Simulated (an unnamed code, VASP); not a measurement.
## Two plane-wave programs on Be

```
Be
1.0
     0.04500    3.17144    3.08467
     3.25577   -0.01093    3.14060
     3.26184    3.23344   -0.01700
Be
8
Direct
  0.02596 0.95457 0.03041
  0.99024 0.98309 0.51486
  0.97290 0.44871 0.02547
  0.05214 0.48510 0.42453
  0.46730 0.03466 0.94166
  0.52761 0.00567 0.52395
  0.52393 0.55659 0.96833
  0.43992 0.53161 0.57079
```

Change from the starting cell: alpha-mercury type (R-3m, No. 166); cell x8, atoms moved at random (sigma 0.15 Å) and cell strained at random (1.5 %), then relaxed without symmetry.

Alike in both runs: task relaxation of cell and atoms; functional PBEsol; k mesh 6 × 6 × 6; occupations gaussian, width 0.1 eV; no spin polarisation.

|  | VASP | unnamed code |
| --- | --- | --- |
| version | VASP 6.6.1 | unnamed code |
| potentials or method | VASP PAW PBE potentials, release 64 (Be), cutoff 600 eV | scalar-relativistic, plane waves, PAW |
| valence electrons in the cell | 16 | 16 |

The unnamed code gave:

- gap on the k mesh at the Fermi level, each at its own relaxed structure (eV): none
- relaxed volume (Å³/atom): 7.81
- relaxed cell length with the largest relative difference (Å): 4.453

Question: What did VASP give for the same quantities?

Answer: gap on the k mesh at the Fermi level, each at its own relaxed structure (eV): none; relaxed volume (Å³/atom): 7.83; relaxed cell length with the largest relative difference (Å): 4.458.

VASP's potentials were made for PBE, not for PBEsol. A gap of «none» marks a metal or a gap that the smearing closes.
